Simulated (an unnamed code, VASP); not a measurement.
## Pb in VASP and in the unnamed code

Contents of INCAR:

```
ALGO = Normal
EDIFF = 1E-6
EDIFFG = -0.02
ENCUT = 600
GGA = PE
IBRION = 2
ISIF = 3
ISMEAR = 0
LASPH = True
LCHARG = False
LREAL = False
LWAVE = False
NELM = 60
NSW = 90
PREC = Accurate
SIGMA = 0.1
```

The input KPOINTS:

```
k-points
0
Gamma
  12 12 6
```

Contents of POSCAR:

```
Pb
1.0
    3.5420401581      0.0000000000      0.0000000000
   -1.7710200791      3.0674967582      0.0000000000
    0.0000000000      0.0000000000      5.8485762319
Pb
2
Direct
    0.3333333333      0.6666666667      0.2500000000
    0.6666666667      0.3333333333      0.7500000000
```

Input for the unnamed code:

```yaml
crystal:
  lattice:
    - [3.5420401581, 0.0, 0.0]
    - [-1.7710200791, 3.0674967582, 0.0]
    - [0.0, 0.0, 5.8485762319]
  atoms:
    - { symbol: Pb, position: [0.3333333333, 0.6666666667, 0.25] }
    - { symbol: Pb, position: [0.6666666667, 0.3333333333, 0.75] }
basis:
  ecutwfc: 420
kpoints:
  mp_grid: { grid: [12, 12, 6] }
hamiltonian:
  xc: pbe
scf:
  occupations: { method: gaussian, width: 0.1 }
output:
  forces: true
  stress: true
  eigenvalues: true
relax:
  adjacent_minimum: "off"
  f_tol: 0.02
  max_steps: 70
  cell: { stress_tol: 0.1 }
```

Alike in both runs: task relaxation of cell and atoms; functional PBE; k mesh 12 × 12 × 6; occupations gaussian, width 0.1 eV; no spin polarisation.

|  | VASP | unnamed code |
| --- | --- | --- |
| version | VASP 6.6.1 | unnamed code |
| potentials or method | VASP PAW PBE potentials, release 64 (Pb_d) | scalar-relativistic, plane waves, PAW |
| plane-wave cutoff (eV) | 600 | 420 |
| valence electrons in the cell | 28 | 28 |

```csv
,VASP,unnamed code,unnamed code less VASP
"gap on the k mesh at the Fermi level, each at its own relaxed structure (eV)",none,none,-
relaxed volume (Å³/atom),31.77,31.77,0.000
relaxed length of the cell vector where the two differ most in proportion (Å),3.542,3.542,0.0000
```

A gap of «none» marks a metal or a gap that the smearing closes.

Spin-orbit coupling is off throughout. Noted on VASP's run: the relaxation stopped at its first step, so nothing moved.

How long it took:

- unnamed code: 3.4 s of wall time on 2 threads of an Intel Xeon Platinum 8581C (Emerald Rapids), started by `dft run input.yaml --threads 2 --pin off --max-ram 5120MiB --backend cpu --events-out ev --progress --plain --runs-dir out`.

Each time is that of a single run on a host shared with other jobs, which can slow it. The unnamed code's time covers its whole relaxation, of 2 steps. The unnamed code was a development build. These times show the scale of the cost.
